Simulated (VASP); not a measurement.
Input of a VASP 6.6.1 run:

Contents of INCAR:

```
SYSTEM = BaZrO3
PREC = Accurate
ENCUT = 600
EDIFF = 1E-6
ISMEAR = 0
SIGMA = 0.02
LREAL = .False.
LASPH = .True.
NELM = 120
ALGO = Normal
ISIF = 2
LWAVE = .False.
LCHARG = .False.
GGA = PE
NBANDS = 28
GGA_COMPAT = .False.
```

Contents of KPOINTS:

```
Automatic mesh
0
Gamma
  6 6 6
  0 0 0
```

POSCAR

```
BaZrO3
1.0
    4.2272125868      0.0000000000      0.0000000000
    0.0000000000      4.2272125868      0.0000000000
    0.0000000000      0.0000000000      4.2272125868
Ba Zr O
1 1 3
Direct
    0.0000000000      0.0000000000      0.0000000000
    0.5000000000      0.5000000000      0.5000000000
    0.5000000000      0.5000000000      0.0000000000
    0.0000000000      0.5000000000      0.5000000000
    0.5000000000      0.0000000000      0.5000000000
```

Potentials or basis: VASP PAW PBE potentials, release 64 (Ba_sv, Zr_sv, O).

Launch:

```sh
$ cat potpaw_PBE.64/Ba_sv/POTCAR potpaw_PBE.64/Zr_sv/POTCAR potpaw_PBE.64/O/POTCAR > POTCAR
$ mpirun -np 1 vasp_std > vasp.out
```

Estimate the band gap on the k mesh.

3.13 eV (least direct gap 3.38 eV).

What does it give for the pressure?

0.8 GPa.

Caveat: spin-orbit coupling is left out, which moves the levels of the heavy elements. A k mesh can miss the band edges.

The PBE single point behind this (5 atoms in its input) took 50 s of wall time on one MPI rank of Intel Xeon 8481C. The host was shared with other jobs, which can slow a run.
